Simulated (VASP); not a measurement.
# MoSeS in VASP: single point with r2SCAN

Aim: the single point of MoSeS with r2SCAN.

All numbers are computed with VASP 6.6.1; they aren't measurements. Logs are shortened: lines on timing, memory, paths and dates and some standing lists are left out, and cuts for length are marked.

## Step 1: The cell of the first run

The cell holds a slab with vacuum, 3 atoms: a = 3.217 Å, b = 3.217 Å, c = 24.720 Å, α = 90.00°, β = 90.00°, γ = 120.00°.

## Step 2: Single point, r2SCAN

POSCAR reads:

```
MoSeS
1.0
    3.2166219968      0.0000000000      0.0000000000
   -1.6083109984      2.7856763636      0.0000000000
    0.0000000000      0.0000000000     24.7200000000
S Mo Se
1 1 1
Direct
    0.3333333333      0.6666666667      0.5661058626
    0.6666666667      0.3333333333      0.6280226442
    0.3333333333      0.6666666667      0.6967236037
```

INCAR.step1 reads:

```
SYSTEM = MoSeS
PREC     = Accurate       ! precision mode
ENCUT    = 440            ! plane-wave cutoff, eV
ISMEAR   = 0              ! smearing method
SIGMA    = 0.04           ! smearing width, eV
LREAL    = .FALSE.        ! projectors in reciprocal space
LASPH    = .TRUE.         ! aspherical terms in the spheres
NELM     = 120            ! most SCF steps
LDIPOL   = .TRUE.       
IDIPOL   = 3            
DIPOL    = 0.5 0.5 0.630
NBANDS   = 20             ! bands
GGA      = PE             ! functional
ALGO     = Normal         ! electronic algorithm
EDIFF    = 1E-5           ! SCF threshold, eV
LWAVE    = .TRUE.         ! write WAVECAR
LCHARG   = .FALSE.        ! write CHGCAR
GGA_COMPAT= .FALSE.      
NELMDL   = -8
```

INCAR.step2 reads:

```
SYSTEM = MoSeS
PREC     = Accurate       ! precision mode
ENCUT    = 440            ! plane-wave cutoff, eV
EDIFF    = 1E-6           ! SCF threshold, eV
ISMEAR   = 0              ! smearing method
SIGMA    = 0.04           ! smearing width, eV
LREAL    = .FALSE.        ! projectors in reciprocal space
LASPH    = .TRUE.         ! aspherical terms in the spheres
NELM     = 120            ! most SCF steps
ALGO     = Normal         ! electronic algorithm
ISIF     = 2              ! what is computed and relaxed
LWAVE    = .FALSE.        ! write WAVECAR
LCHARG   = .FALSE.        ! write CHGCAR
LDIPOL   = .TRUE.       
IDIPOL   = 3            
DIPOL    = 0.5 0.5 0.630
METAGGA  = R2SCAN         ! meta-GGA
LMIXTAU  = .TRUE.       
NBANDS   = 20             ! bands
ISTART   = 1            
GGA_COMPAT= .FALSE.
```

KPOINTS reads:

```
regular mesh
0
G
  12 12 1
  0 0 0
```

Potentials or basis: VASP PAW PBE potentials, release 64 (S, Mo_sv, Se).

Launch:

```sh
$ cat potpaw_PBE.64/S/POTCAR potpaw_PBE.64/Mo_sv/POTCAR potpaw_PBE.64/Se/POTCAR > POTCAR
$ cp INCAR.step1 INCAR
$ mpirun -np 1 vasp_std > vasp.out
$ cp INCAR.step2 INCAR
$ mpirun -np 1 vasp_std > vasp.out
```

OUTCAR:

```text
SYSTEM = MoSeS
   PREC = Accurate
   ENCUT = 440
   EDIFF = 1E-6
   ISMEAR = 0
   LREAL = .FALSE.
   LASPH = .TRUE.
   NELM = 120
   ISIF = 2
   METAGGA = R2SCAN
   ISTART = 1

 ion  position               nearest neighbor table
   1  0.333  0.667  0.566-   2 2.41   2 2.41   2 2.41
   2  0.667  0.333  0.628-   1 2.41   1 2.41   1 2.41   3 2.52   3 2.52   3 2.52
   3  0.333  0.667  0.697-   2 2.52   2 2.52   2 2.52

  LATTYP: Found a hexagonal cell.
 ALAT       =     3.2166219968
 C/A-ratio  =     7.6850808160

  Lattice vectors:

 A1 = (   3.2166219968,   0.0000000000,   0.0000000000)
 A2 = (  -1.6083109984,   2.7856763636,   0.0000000000)
 A3 = (   0.0000000000,   0.0000000000,  24.7200000000)

Analysis of symmetry for initial positions (statically):
=====================================================================
 Subroutine PRICEL returns:
 Original cell was already a primitive cell.

 Routine SETGRP: Setting up the symmetry group for a
 hexagonal supercell.

 Subroutine GETGRP returns: Found  6 space group operations
 (whereof  6 operations were pure point group operations)
 out of a pool of 24 trial point group operations.

The static configuration has the point symmetry C_3v.

Analysis of symmetry for dynamics (positions and initial velocities):
=====================================================================
 Subroutine PRICEL returns:
 Original cell was already a primitive cell.

 Routine SETGRP: Setting up the symmetry group for a
 hexagonal supercell.

 Subroutine GETGRP returns: Found  6 space group operations
 (whereof  6 operations were pure point group operations)
 out of a pool of 24 trial point group operations.

The dynamic configuration has the point symmetry C_3v.

 Subroutine INISYM returns: Found  6 space group operations
 (whereof  6 operations are pure point group operations),
 and found     1 'primitive' translations

----------------------------------------------------------------------------------------

                                     Primitive cell

  volume of cell :     221.5028

  direct lattice vectors                    reciprocal lattice vectors
     3.216621997  0.000000000  0.000000000     0.310885146  0.179489623  0.000000000
    -1.608310998  2.785676364  0.000000000     0.000000000  0.358979246  0.000000000
     0.000000000  0.000000000 24.720000000     0.000000000  0.000000000  0.040453074

  length of vectors
     3.216621997  3.216621997 24.720000000     0.358979246  0.358979246  0.040453074

  position of ions in fractional coordinates (direct lattice)
     0.333333333  0.666666667  0.566105863
     0.666666667  0.333333333  0.628022644
     0.333333333  0.666666667  0.696723604

  ion indices of the primitive-cell ions
   primitive index   ion index
                 1           1
                 2           2
                 3           3

----------------------------------------------------------------------------------------

 KPOINTS: regular mesh

Automatic generation of k-mesh.
 Grid dimensions read from file:
 generate k-points for:   12   12    1

 Generating k-lattice:

  Cartesian coordinates                     Fractional coordinates (reciprocal lattice)
     0.025907096  0.014957469  0.000000000     0.083333333  0.000000000  0.000000000
     0.000000000  0.029914937  0.000000000     0.000000000  0.083333333  0.000000000
     0.000000000  0.000000000  0.040453074     0.000000000  0.000000000  1.000000000

  Length of vectors
     0.029914937  0.029914937  0.040453074

  Shift w.r.t. Gamma in fractional coordinates (k-lattice)
     0.000000000  0.000000000  0.000000000

 Subroutine IBZKPT returns following result:
 ===========================================

 Found     19 irreducible k-points:

 Following reciprocal coordinates:
            Coordinates               Weight
  0.000000  0.000000  0.000000      1.000000
  0.083333 -0.000000  0.000000      6.000000
  0.166667 -0.000000  0.000000      6.000000
  0.250000 -0.000000  0.000000      6.000000
  0.333333 -0.000000  0.000000      6.000000
  0.416667 -0.000000  0.000000      6.000000
[... 11 lines left out ...]
  0.333333  0.250000  0.000000     12.000000
  0.333333  0.333333  0.000000      2.000000
   k-points           NKPTS =     19   k-points in BZ     NKDIM =     19   number of bands    NBANDS=     20
   number of dos      NEDOS =    301   number of ions     NIONS =      3
   total plane-waves  NPLWV = 103680
   dimension x,y,z NGX =    24 NGY =   24 NGZ =  180
   dimension x,y,z NGXF=    48 NGYF=   48 NGZF=  360
   ions per type =               1   1   1
   NGX,Y,Z   is equivalent  to a cutoff of  12.40, 12.40, 12.11 a.u.
   NGXF,Y,Z  is equivalent  to a cutoff of  24.81, 24.81, 24.21 a.u.
 SYSTEM =  MoSeS
   PREC   = accura    normal or accurate (medium, high low for compatibility)
   ISTART =      1    job   : 0-new  1-cont  2-samecut
   ICHARG =      0    charge: 1-file 2-atom 10-const
   ISPIN  =      1    spin polarized calculation?
   LNONCOLLINEAR =      F non collinear calculations
   LSORBIT =      F    spin-orbit coupling
   LASPH  =      T    aspherical Exc in radial PAW
   ENCUT  =  440.0 eV  32.34 Ry    5.69 a.u.   5.50  5.50 42.28*2*pi/ulx,y,z
   NELM   =    120;   NELMIN=  2; NELMDL=  0     # of ELM steps
   EDIFF  = 0.1E-05   stopping-criterion for ELM
   LREAL  =      F    real-space projection
   EDIFFG = 0.1E-04   stopping-criterion for IOM
   NSW    =      0    number of steps for IOM
   IBRION =     -1    ionic relax: 0-MD 1-quasi-New 2-CG
   NFREE  =      0    steps in history (QN), initial steepest desc. (CG)
   ISIF   =      2    stress and relaxation
   ISYM   =      2    0-nonsym 1-usesym 2-fastsym
   POTIM  = 0.5000    time-step for ionic-motion
   TEBEG  =    0.0;   TEEND  =   0.0 temperature during run
   PSTRESS=    0.0 pullay stress
   NELECT =      26.0000    total number of electrons
   NUPDOWN=      -1.0000    fix difference up-down
   EMIN   =  10.00;   EMAX   =-10.00  energy-range for DOS
   EFERMI =   0.00;   METHOD = LEGACY
   ISMEAR =     0;   SIGMA  =   0.04  broadening in eV -4-tet -1-fermi 0-gaus
   EFERMI_NEDOS =   21; number of points for ismear=-14 and -15
   IALGO  =     38    algorithm
   IMIX   =      4    mixing-type and parameters
     AMIX     =   0.40;   BMIX     =  1.00
     AMIX_MAG =   1.60;   BMIX_MAG =  1.00
  volume/ion in A,a.u.               =      73.83       498.26
  Fermi-wavevector in a.u.,A,eV,Ry     =   0.801567  1.514741  8.741864  0.642509
  Thomas-Fermi vector in A             =   1.909078
   LORBIT       =      0    0 simple, 1 ext, 2 COOP (PROOUT), +10 PAW based schemes
   METAGGA = R2SCAN    functional components
   LHFCALC =     F    Hartree Fock is set to
   AEXX    =    0.0000 exact exchange contribution
   IVDW    =     0    specifies the selected vdW correction
   LEPSILON=     F    determine dielectric tensor
   LRPA    =     F    only Hartree local field effects (RPA)
 non-spin polarized calculation
 Gauss-broadening in eV      SIGMA  =   0.04
  energy-cutoff  :      440.00
  volume of cell :      221.50
 maximum number of plane-waves:      4741
 NGX is ok and might be reduce to    24
   NGX = 11   NGY = 11   NGZ = 85

 number of electron      25.9999999 magnetization

 dipolmoment           0.000000      0.000000     -0.035778 electrons x Angstroem

 Free energy of the ion-electron system (eV)
  ---------------------------------------------------
  ext. energy  EPLUGINS =         0.00000000
  ---------------------------------------------------
  free energy    TOTEN  =       -50.90975905 eV

  energy without entropy =      -50.90975905  energy(sigma->0) =      -50.90975905

 E-fermi :  -2.5561     XC(G=0):  -3.2097

 val. band max:       -2.7283537096   @ k =   0.3333   0.3333   0.0000
 cond. band min:      -0.9584211984   @ k =   0.3333   0.3333   0.0000
 fundamental gap:      1.7699325112
 Fermi energy:        -2.5561445053

 k-point     1 :       0.0000    0.0000    0.0000
  band No.  band energies     occupation
      1     -65.4666      2.00000
      2     -38.9064      2.00000
      3     -38.6829      2.00000
      4     -38.6829      2.00000
      5     -17.6749      2.00000
      6     -16.3132      2.00000
[... 12 lines left out ...]
     19       3.2444      0.00000
     20       3.4383      0.00000

 k-point     2 :       0.0833   -0.0000    0.0000
  band No.  band energies     occupation
      1     -65.4642      2.00000
      2     -38.9013      2.00000
      3     -38.7075      2.00000
      4     -38.6884      2.00000
      5     -17.5681      2.00000
      6     -16.2624      2.00000
[... 12 lines left out ...]
     19       3.3949      0.00000
     20       3.5977      0.00000

 k-point     3 :       0.1667   -0.0000    0.0000
  band No.  band energies     occupation
      1     -65.4575      2.00000
      2     -38.8873      2.00000
      3     -38.7743      2.00000
      4     -38.7037      2.00000
      5     -17.2628      2.00000
      6     -16.1184      2.00000
[... 12 lines left out ...]
     19       3.8036      0.00000
     20       4.0012      0.00000

 k-point     4 :       0.2500   -0.0000    0.0000
  band No.  band energies     occupation
      1     -65.4485      2.00000
      2     -38.8685      2.00000
      3     -38.8643      2.00000
      4     -38.7244      2.00000
      5     -16.8058      2.00000
      6     -15.9070      2.00000
[... 314 lines left out ...]
 k-point    18 :       0.3333    0.2500    0.0000
  band No.  band energies     occupation
      1     -65.4269      2.00000
      2     -38.9799      2.00000
      3     -38.8697      2.00000
      4     -38.8230      2.00000
      5     -15.4598      2.00000
      6     -15.2826      2.00000
[... 12 lines left out ...]
     19       5.7079      0.00000
     20       6.9518      0.00000

 k-point    19 :       0.3333    0.3333    0.0000
  band No.  band energies     occupation
      1     -65.4257      2.00000
      2     -38.9532      2.00000
      3     -38.9114      2.00000
      4     -38.8205      2.00000
      5     -15.3749      2.00000
      6     -15.2349      2.00000
[... 12 lines left out ...]
     19       5.0040      0.00000
     20       7.3535      0.00000

------------------------ aborting loop because EDIFF is reached ----------------------------------------

 vacuum level on the upper side and lower side of the slab       (xc-potential included)        -0.441         0.265

  FORCE on cell =-STRESS in cart. coord.  units (eV):
  Direction    XX          YY          ZZ          XY          YZ          ZX
  --------------------------------------------------------------------------------------
  -------------------------------------------------------------------------------------
  Total        0.9812210      0.9812210      0.0233516      0.0000000     -0.0000000      0.0000000
  in kB        7.0973832      7.0973832      0.1689073      0.0000000     -0.0000000      0.0000000
  external PRESSURE =       4.7878912 kB  Pullay stress =       0.0000000 kB

 VOLUME and BASIS-vectors are now :
 -----------------------------------------------------------------------------
  energy-cutoff  :      440.00
  volume of cell :      221.50
      direct lattice vectors                 reciprocal lattice vectors
     3.216621997  0.000000000  0.000000000     0.310885146  0.179489623  0.000000000
    -1.608310998  2.785676364  0.000000000     0.000000000  0.358979246  0.000000000
     0.000000000  0.000000000 24.720000000     0.000000000  0.000000000  0.040453074

 POSITION                                       TOTAL-FORCE (eV/Angst)
 -----------------------------------------------------------------------------------
     -0.00000      1.85712     13.99414        -0.000000      0.000000      0.006102
      1.60831      0.92856     15.52472         0.000000     -0.000000     -0.055002
     -0.00000      1.85712     17.22301         0.000000     -0.000000      0.048900
 -----------------------------------------------------------------------------------
    total drift:                                0.000000      0.000000      0.000293

  FREE ENERGIE OF THE ION-ELECTRON SYSTEM (eV)
  ---------------------------------------------------
  free  energy   TOTEN  =       -50.9097590457 eV

  energy  without entropy=      -50.9097590457  energy(sigma->0) =      -50.90975905

 vacuum level on the upper side and lower side of the slab         2.656         3.382
```

Run time: 6.6 min. Hardware: 1 thread of Intel Xeon 8481C, shared host; peak memory 0.39 GiB.

Results:

* Free energy: -50.9098 eV
* Largest force: 0.055 eV/Å
* Band gap on the k mesh: 1.77 eV

Forces in eV/Å, atoms in the order of the input:
```
S    0.000  0.000  0.006
Mo   0.000  0.000 -0.055
Se   0.000  0.000  0.049
```

Caveat: the PAW data sets were made with another functional, which shifts forces and pressure a little.
